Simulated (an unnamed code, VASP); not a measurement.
**One calculation of KRu4O, two programs**

INCAR

```
PREC     = Accurate       # precision mode
ENCUT    = 600            # plane-wave cutoff, eV
EDIFF    = 1E-6           # SCF threshold, eV
ISMEAR   = 0              # smearing method
SIGMA    = 0.1            # smearing width, eV
LREAL    = F              # projectors in reciprocal space
LASPH    = T              # aspherical terms in the spheres
NELM     = 80             # most SCF steps
ALGO     = Normal         # electronic algorithm
ISIF     = 3              # what is computed and relaxed
LWAVE    = F              # write WAVECAR
LCHARG   = F              # write CHGCAR
GGA      = PE             # functional
IBRION   = 2              # ionic algorithm
NSW      = 100            # ionic steps
EDIFFG   = -0.01          # ionic threshold
```

KPOINTS

```
regular mesh
0
Gamma
  10 10 10
```

Contents of POSCAR:

```
KRu4O
1.0
    0.0000000000      3.6793582309      3.6793582309
    3.6793582309      0.0000000000      3.6793582309
    3.6793582309      3.6793582309      0.0000000000
K Ru O
1 4 1
Direct
    0.0000000000      0.0000000000      0.0000000000
    0.6238011011      0.6238011011      0.1285966966
    0.6238011011      0.6238011011      0.6238011011
    0.1285966966      0.6238011011      0.6238011011
    0.6238011011      0.1285966966      0.6238011011
    0.2500000000      0.2500000000      0.2500000000
```

Input for the unnamed code:

```yaml
crystal:
  lattice:
    - [0.0, 3.6793582309, 3.6793582309]
    - [3.6793582309, 0.0, 3.6793582309]
    - [3.6793582309, 3.6793582309, 0.0]
  atoms:
    - { symbol: K, position: [0.0, 0.0, 0.0] }
    - { symbol: Ru, position: [0.6238011011, 0.6238011011, 0.1285966966] }
    - { symbol: Ru, position: [0.6238011011, 0.6238011011, 0.6238011011] }
    - { symbol: Ru, position: [0.1285966966, 0.6238011011, 0.6238011011] }
    - { symbol: Ru, position: [0.6238011011, 0.1285966966, 0.6238011011] }
    - { symbol: O, position: [0.25, 0.25, 0.25] }
basis:
  ecutwfc: 420
kpoints:
  mp_grid: { grid: [10, 10, 10] }
hamiltonian:
  xc: pbe
scf:
  occupations: { method: gaussian, width: 0.1 }
output:
  forces: true
  stress: true
  eigenvalues: true
relax:
  adjacent_minimum: "off"
  f_tol: 0.01
  max_steps: 80
  cell: { stress_tol: 0.05 }
```

Change from the starting cell: species swapped into the TmCdCu4 type (F-43m, No. 216).

Alike in both runs: task relaxation of cell and atoms; functional PBE; k mesh 10 × 10 × 10; occupations gaussian, width 0.1 eV; no spin polarisation.

|  | VASP | unnamed code |
| --- | --- | --- |
| version | VASP 6.6.1 | unnamed code |
| potentials or method | VASP PAW PBE potentials, release 64 (K_sv, Ru_pv, O) | scalar-relativistic, plane waves, PAW |
| plane-wave cutoff (eV) | 600 | 420 |
| valence electrons in the cell | 71 | 79 |

|  | VASP | unnamed code | unnamed code less VASP |
| --- | --- | --- | --- |
| gap on the k mesh at the Fermi level, each at its own relaxed structure (eV) | none | none | - |
| relaxed volume (Å³/atom) | 16.67 | 16.66 | -0.011 |
| relaxed length of the cell vector where the two differ most in proportion (Å) | 5.210 | 5.209 | -0.0012 |

A gap of «none» marks a metal or a gap that the smearing closes. VASP's potentials hold 71 valence electrons a cell and the unnamed code's 79, so a difference there can come from the potentials and not from the codes.

Cost of the runs:

|  | unnamed code | VASP |
| --- | --- | --- |
| wall time | 146 s | not given |
| run on | 1 thread | 1 core |
| processor | Intel Xeon at 2.5 GHz (Skylake/Cascade Lake) | Intel Xeon 6975P-C (Granite Rapids) |
| launch command | `dft run input.yaml --threads 1 --pin off --max-ram 2560MiB --backend cpu --events-out ev --progress --plain --runs-dir out` | `mpirun -np 1 vasp_std > vasp.out` |

Each time is that of a single run on a host shared with other jobs, which can slow it. The unnamed code's time covers its whole relaxation, of 4 steps. The unnamed code was a development build. These times show the scale of the cost.
